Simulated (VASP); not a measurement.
# BP (F-43m) in VASP: G0W0 quasiparticle levels with r2SCAN

Aim: the G0W0 quasiparticle levels of BP with r2SCAN.

All numbers are computed with VASP 6.6.1; they aren't measurements. Logs are shortened: lines on timing, memory, paths and dates and some standing lists are left out, and cuts for length are marked.

### 1 The cell of the first run

The structure is cubic, space group F-43m (No. 216). Conventional cell: a = 4.537 Å, b = 4.537 Å, c = 4.537 Å, α = 90.00°, β = 90.00°, γ = 90.00°. Within 2.6 Å of B (site symmetry -43m) lie 4 P at 1.96 Å. P (site symmetry -43m) has 4 B at 1.96 Å within 2.6 Å.

### 2 G0W0 quasiparticle levels, r2SCAN

File POSCAR:

```
BP
1.0
    0.0000000000      2.2683156780      2.2683156780
    2.2683156780      0.0000000000      2.2683156780
    2.2683156780      2.2683156780      0.0000000000
B P
1 1
Direct
    0.0000000000      0.0000000000      0.0000000000
    0.2500000000      0.2500000000      0.2500000000
```

File INCAR.step1:

```
SYSTEM = BP
  PREC = Accurate
  ENCUT = 500
  EDIFF = 1E-8
  ISMEAR = 0
  SIGMA = 0.01
  LREAL = .FALSE.
  LASPH = .TRUE.
  NELM = 80
  ALGO = Normal
  LWAVE = .TRUE.
  LCHARG = .FALSE.
  METAGGA = R2SCAN
  LMIXTAU = .TRUE.
```

File INCAR.step2:

```
SYSTEM = BP
  PREC = Accurate
  ENCUT = 500
  EDIFF = 1E-8
  ISMEAR = 0
  SIGMA = 0.01
  LREAL = .FALSE.
  LASPH = .TRUE.
  NELM = 1
  ALGO = Exact
  LWAVE = .TRUE.
  LCHARG = .FALSE.
  METAGGA = R2SCAN
  LMIXTAU = .TRUE.
  NBANDS = 91
  LOPTICS = .TRUE.
  ISTART = 1
```

File INCAR.step3:

```
SYSTEM = BP
  PREC = Accurate
  ENCUT = 500
  EDIFF = 1E-8
  ISMEAR = 0
  SIGMA = 0.01
  LREAL = .FALSE.
  LASPH = .TRUE.
  ALGO = EVGW0
  LWAVE = .FALSE.
  LCHARG = .FALSE.
  METAGGA = R2SCAN
  LMIXTAU = .TRUE.
  NELMGW = 1
  NBANDS = 91
  ENCUTGW = 140.0
  NOMEGA = 96
  PRECFOCK = Fast
  ISTART = 1
  NBANDSGW = 12
  OMEGAMAX = 20
```

File KPOINTS:

```
Automatic mesh
0
G
  6 6 6
  0 0 0
```

Potentials or basis: VASP PAW PBE potentials, release 64 (B_GW, P_GW).

Run with:

```bash
cat potpaw_PBE.64/B_GW/POTCAR potpaw_PBE.64/P_GW/POTCAR > POTCAR
cp INCAR.step1 INCAR
mpirun -np 1 vasp_std > vasp.out
cp INCAR.step2 INCAR
mpirun -np 1 vasp_std > vasp.out
cp INCAR.step3 INCAR
mpirun -np 1 vasp_std > vasp.out
```

OUTCAR:

```text
SYSTEM = BP
   PREC = Accurate
   ENCUT = 500
   EDIFF = 1E-8
   ISMEAR = 0
   LREAL = .FALSE.
   LASPH = .TRUE.
   METAGGA = R2SCAN
   NELMGW = 1
   ENCUTGW = 140.0
   PRECFOCK = Fast
   ISTART = 1

 ion  position               nearest neighbor table
   1  0.000  0.000  0.000-   2 1.96   2 1.96   2 1.96   2 1.96
   2  0.250  0.250  0.250-   1 1.96   1 1.96   1 1.96   1 1.96

  LATTYP: Found a face centered cubic cell.
 ALAT       =     4.5366313560

  Lattice vectors:

 A1 = (   0.0000000000,   2.2683156780,   2.2683156780)
 A2 = (   2.2683156780,   0.0000000000,   2.2683156780)
 A3 = (   2.2683156780,   2.2683156780,   0.0000000000)

Analysis of symmetry for initial positions (statically):
=====================================================================
 Subroutine PRICEL returns:
 Original cell was already a primitive cell.

 Routine SETGRP: Setting up the symmetry group for a
 face centered cubic supercell.

 Subroutine GETGRP returns: Found 24 space group operations
 (whereof 24 operations were pure point group operations)
 out of a pool of 48 trial point group operations.

The static configuration has the point symmetry T_d .

Analysis of symmetry for dynamics (positions and initial velocities):
=====================================================================
 Subroutine PRICEL returns:
 Original cell was already a primitive cell.

 Routine SETGRP: Setting up the symmetry group for a
 face centered cubic supercell.

 Subroutine GETGRP returns: Found 24 space group operations
 (whereof 24 operations were pure point group operations)
 out of a pool of 48 trial point group operations.

The dynamic configuration has the point symmetry T_d .

 Subroutine INISYM returns: Found 24 space group operations
 (whereof 24 operations are pure point group operations),
 and found     1 'primitive' translations

----------------------------------------------------------------------------------------

                                     Primitive cell

  volume of cell :      23.3421

  direct lattice vectors                    reciprocal lattice vectors
     0.000000000  2.268315678  2.268315678    -0.220427873  0.220427873  0.220427873
     2.268315678  0.000000000  2.268315678     0.220427873 -0.220427873  0.220427873
     2.268315678  2.268315678  0.000000000     0.220427873  0.220427873 -0.220427873

  length of vectors
     3.207882796  3.207882796  3.207882796     0.381792275  0.381792275  0.381792275

  position of ions in fractional coordinates (direct lattice)
     0.000000000  0.000000000  0.000000000
     0.250000000  0.250000000  0.250000000

  ion indices of the primitive-cell ions
   primitive index   ion index
                 1           1
                 2           2

----------------------------------------------------------------------------------------

 KPOINTS: Automatic mesh

Automatic generation of k-mesh.
 Grid dimensions read from file:
 generate k-points for:    6    6    6

 Generating k-lattice:

  Cartesian coordinates                     Fractional coordinates (reciprocal lattice)
    -0.036737979  0.036737979  0.036737979     0.166666667  0.000000000  0.000000000
     0.036737979 -0.036737979  0.036737979     0.000000000  0.166666667  0.000000000
     0.036737979  0.036737979 -0.036737979     0.000000000  0.000000000  0.166666667

  Length of vectors
     0.063632046  0.063632046  0.063632046

  Shift w.r.t. Gamma in fractional coordinates (k-lattice)
     0.000000000  0.000000000  0.000000000

 Subroutine IBZKPT returns following result:
 ===========================================

 Found     16 irreducible k-points:

 Following reciprocal coordinates:
            Coordinates               Weight
  0.000000  0.000000  0.000000      1.000000
  0.166667  0.000000  0.000000      8.000000
  0.333333  0.000000  0.000000      8.000000
  0.500000  0.000000  0.000000      4.000000
  0.166667  0.166667  0.000000      6.000000
  0.333333  0.166667  0.000000     24.000000
[... 8 lines left out ...]
 -0.333333  0.333333  0.166667     24.000000
 -0.333333  0.500000  0.166667     12.000000
   k-points           NKPTS =     16   k-points in BZ     NKDIM =    216   number of bands    NBANDS=     91
   number of dos      NEDOS =    301   number of ions     NIONS =      2
   total plane-waves  NPLWV =  13824
   dimension x,y,z NGX =    24 NGY =   24 NGZ =   24
   dimension x,y,z NGXF=    48 NGYF=   48 NGZF=   48
   ions per type =               1   1
   NGX,Y,Z   is equivalent  to a cutoff of  12.44, 12.44, 12.44 a.u.
   NGXF,Y,Z  is equivalent  to a cutoff of  24.88, 24.88, 24.88 a.u.
 SYSTEM =  BP
   PREC   = accura    normal or accurate (medium, high low for compatibility)
   ISTART =      1    job   : 0-new  1-cont  2-samecut
   ICHARG =      0    charge: 1-file 2-atom 10-const
   ISPIN  =      1    spin polarized calculation?
   LNONCOLLINEAR =      F non collinear calculations
   LSORBIT =      F    spin-orbit coupling
   LASPH  =      T    aspherical Exc in radial PAW
   ENCUT  =  500.0 eV  36.75 Ry    6.06 a.u.   5.85  5.85  5.85*2*pi/ulx,y,z
   NELM   =     60;   NELMIN=  2; NELMDL=  0     # of ELM steps
   EDIFF  = 0.1E-07   stopping-criterion for ELM
   LREAL  =      F    real-space projection
   EDIFFG = 0.1E-06   stopping-criterion for IOM
   NSW    =      0    number of steps for IOM
   IBRION =     -1    ionic relax: 0-MD 1-quasi-New 2-CG
   NFREE  =      0    steps in history (QN), initial steepest desc. (CG)
   ISIF   =      0    stress and relaxation
   ISYM   =      3    0-nonsym 1-usesym 2-fastsym
   POTIM  = 0.5000    time-step for ionic-motion
   TEBEG  =    0.0;   TEEND  =   0.0 temperature during run
   PSTRESS=    0.0 pullay stress
   NELECT =       8.0000    total number of electrons
   NUPDOWN=      -1.0000    fix difference up-down
   EMIN   =  10.00;   EMAX   =-10.00  energy-range for DOS
   EFERMI =   0.00;   METHOD = LEGACY
   ISMEAR =     0;   SIGMA  =   0.01  broadening in eV -4-tet -1-fermi 0-gaus
   EFERMI_NEDOS =   21; number of points for ismear=-14 and -15
   IALGO  =     38    algorithm
   IMIX   =      4    mixing-type and parameters
     AMIX     =   0.40;   BMIX     =  1.00
     AMIX_MAG =   1.60;   BMIX_MAG =  1.00
  volume/ion in A,a.u.               =      11.67        78.76
  Fermi-wavevector in a.u.,A,eV,Ry     =   1.145666  2.164995 17.858333  1.312550
  Thomas-Fermi vector in A             =   2.282353
   LORBIT       =      0    0 simple, 1 ext, 2 COOP (PROOUT), +10 PAW based schemes
   METAGGA = R2SCAN    functional components
   LHFCALC =     T    Hartree Fock is set to
   PRECFOCK=fast      Normal, Fast or Accurate (Low or Medium for compatibility)
   ENCUT4O =  -1.0   cutoff for four orbital integrals eV
   NKREDX  =     1    reduce k-point grid by
   NKREDY  =     1    reduce k-point grid by
   NKREDZ  =     1    reduce k-point grid by
   AEXX    =    1.0000 exact exchange contribution
   HFSCREEN=    0.0000 screening length (either q_TF or 0.3 A-1)
   HFSCREENC=   0.0000 screening length for correlation (either q_TF or 0.3 A-1)
   ENCUTFOCK=  -1.0 apply spherical cutoff to Coloumb kernel
   IVDW    =     0    specifies the selected vdW correction
   LEPSILON=     F    determine dielectric tensor
   LRPA    =     F    only Hartree local field effects (RPA)
   LRPAFORCE           =     F    calculate RPA forces
   ENCUTGW             = 140.0    cutoff for response function in eV
   ENCUTGWSOFT         = 112.0    soft cutoff for Coulomb kernel in GW response function in eV
   ENCUTLF             =  -1.0    cutoff for local field effects
   NELMGW              =     1    number of iterations in solving QP/BSE equation
   NELMHF              =     1    number of iterations in the inner HF iteration
   NKREDLFX            =     1    NKREDLFY  =   1   NKREDLFZ  =   1
 non-spin polarized calculation
 Gauss-broadening in eV      SIGMA  =   0.01
  energy-cutoff  :      500.00
  volume of cell :       23.34
 maximum number of plane-waves:       609
  NGX = 14; NGY = 14; NGZ = 14
   NGX = 11   NGY = 11   NGZ = 11
 maximum number of plane-waves:        92
 NGX is ok and might be reduce to    14

 QP shifts <psi_nk| G(iteration)W_0 |psi_nk>: iteration 1
 for sc-GW calculations column KS-energies equals QP-energies in previous step
 and V_xc(KS)=  KS-energies - (<T + V_ion + V_H > + <T+V_H+V_ion>^1  + <V_x>^1)

 k-point   1 :       0.0000    0.0000    0.0000
  band No.  KS-energies  QP-energies   sigma(KS)   V_xc(KS)     V^pw_x(r,r')   Z            occupation Imag(sigma)

      1      -9.1951      -9.3446     -13.1700     -12.9528     -20.5161       0.6880       2.0000       1.2942
      2       7.1067       6.6461     -13.9209     -13.3434     -14.9900       0.7976       2.0000       0.0212
      3       7.1067       6.6461     -13.9209     -13.3434     -14.9900       0.7976       2.0000       0.0212
      4       7.1067       6.6461     -13.9209     -13.3434     -14.9900       0.7976       2.0000       0.0212
      5      10.6985      11.0595     -11.4363     -11.8894      -7.1126       0.7968       0.0000      -0.0514
      6      10.6985      11.0595     -11.4363     -11.8894      -7.1126       0.7968       0.0000      -0.0514
      7      10.6985      11.0595     -11.4363     -11.8894      -7.1126       0.7968       0.0000      -0.0514
      8      15.0885      15.1502     -12.0784     -12.1592      -6.1638       0.7627       0.0000      -0.1203
      9      19.5353      18.8720      -9.3775      -8.5404      -3.3024       0.7924       0.0000      -0.3097
     10      19.6342      19.8583     -11.0103     -11.2967      -5.0029       0.7825       0.0000      -0.2519
     11      19.6342      19.8583     -11.0103     -11.2967      -5.0029       0.7825       0.0000      -0.2519
     12      23.7628      23.2284      -9.6792      -8.9970      -2.7986       0.7833       0.0000      -0.7395

 k-point   2 :       0.1667    0.0000    0.0000
  band No.  KS-energies  QP-energies   sigma(KS)   V_xc(KS)     V^pw_x(r,r')   Z            occupation Imag(sigma)

      1      -8.6714      -8.8354     -13.1984     -12.9672     -20.3656       0.7091       2.0000       1.2365
      2       4.1043       3.6360     -13.4959     -12.8941     -15.4713       0.7784       2.0000       0.0382
      3       6.3961       5.9488     -13.7607     -13.1980     -14.9989       0.7948       2.0000       0.0236
      4       6.3961       5.9488     -13.7607     -13.1980     -14.9989       0.7948       2.0000       0.0236
      5      11.4231      11.6624     -11.5957     -11.8979      -7.0572       0.7921       0.0000      -0.0563
      6      11.6648      12.0047     -11.5551     -11.9855      -6.9586       0.7896       0.0000      -0.0578
      7      11.6648      12.0047     -11.5551     -11.9855      -6.9586       0.7896       0.0000      -0.0578
      8      16.4489      16.4521     -11.9232     -11.9274      -5.7078       0.7528       0.0000      -0.1704
      9      18.4934      18.5926     -10.5881     -10.7143      -4.7409       0.7865       0.0000      -0.2287
     10      18.4934      18.5926     -10.5881     -10.7143      -4.7409       0.7865       0.0000      -0.2287
     11      20.8031      20.2104      -9.6180      -8.8618      -3.2811       0.7838       0.0000      -0.3846
     12      23.2185      22.6527      -9.7192      -8.9963      -2.9833       0.7826       0.0000      -0.5834
[... 196 lines left out ...]
      1      -4.5034      -4.7220     -13.6453     -13.3464     -19.3432       0.7311       2.0000       0.6462
      2      -1.5160      -1.8737     -13.3234     -12.8289     -17.7921       0.7234       2.0000       0.2685
      3       1.3081       0.8376     -13.0691     -12.4447     -16.0714       0.7535       2.0000       0.0881
      4       2.9140       2.4347     -13.1146     -12.4927     -15.4365       0.7708       2.0000       0.0486
      5      11.9792      12.1196     -10.8012     -10.9779      -6.0494       0.7943       0.0000      -0.0624
      6      13.1644      13.3504     -11.1749     -11.4125      -6.0425       0.7828       0.0000      -0.0780
      7      16.3197      16.4107     -11.2937     -11.4131      -5.2202       0.7619       0.0000      -0.1726
      8      16.8205      16.8973     -11.2897     -11.3911      -5.0476       0.7578       0.0000      -0.2012
      9      18.2195      18.2594     -11.5151     -11.5672      -5.2213       0.7663       0.0000      -0.2612
     10      22.7413      22.6419     -11.4659     -11.3350      -4.2014       0.7592       0.0000      -0.5832
     11      25.6982      25.4361     -11.6777     -11.3325      -4.0774       0.7592       0.0000      -0.8219
     12      26.7699      26.1743      -9.9627      -9.1834      -2.8105       0.7644       0.0000      -0.7427

 k-point  16 :      -0.3333    0.5000    0.1667
  band No.  KS-energies  QP-energies   sigma(KS)   V_xc(KS)     V^pw_x(r,r')   Z            occupation Imag(sigma)

      1      -3.8225      -4.0555     -13.6792     -13.3601     -19.0739       0.7301       2.0000       0.5471
      2      -1.6948      -2.0307     -13.6610     -13.1955     -18.3762       0.7214       2.0000       0.3043
      3       1.5330       1.0510     -12.8881     -12.2520     -15.6870       0.7578       2.0000       0.0735
      4       1.6589       1.1857     -12.8905     -12.2673     -15.6595       0.7592       2.0000       0.0716
      5      11.2388      11.3827     -10.8490     -11.0300      -6.1876       0.7949       0.0000      -0.0600
      6      11.8949      12.0261     -10.7819     -10.9464      -6.0460       0.7974       0.0000      -0.0620
      7      16.7980      16.9033     -11.4974     -11.6369      -5.1726       0.7549       0.0000      -0.2076
      8      17.5262      17.5980     -11.4301     -11.5240      -5.1097       0.7643       0.0000      -0.2325
      9      20.8415      20.7936     -11.6636     -11.6000      -4.5409       0.7532       0.0000      -0.4610
     10      24.1626      24.0254     -11.4186     -11.2374      -3.9274       0.7573       0.0000      -0.6799
     11      24.5651      24.3964     -12.0041     -11.7823      -4.5528       0.7603       0.0000      -0.7285
     12      28.6910      28.2588     -11.3850     -10.8070      -3.7648       0.7477       0.0000      -1.0121
```

It took 3.9 min on 1 thread of Intel Xeon Platinum 8259CL at 2.50GHz (Skylake/Cascade Lake), shared host; peak memory 0.42 GiB.

Results:

```
Quasiparticle gap                                   : 2.09 eV
Least direct quasiparticle gap                      : 4.41 eV
Band gap of the starting levels on the mesh         : 1.50 eV
Least direct gap of the starting levels on the mesh : 3.59 eV
```

Caveat: the k points lie up to 0.40 Å⁻¹ apart; bands, screening cutoff and mesh are small and nothing is extrapolated, so the quasiparticle values aren't converged.
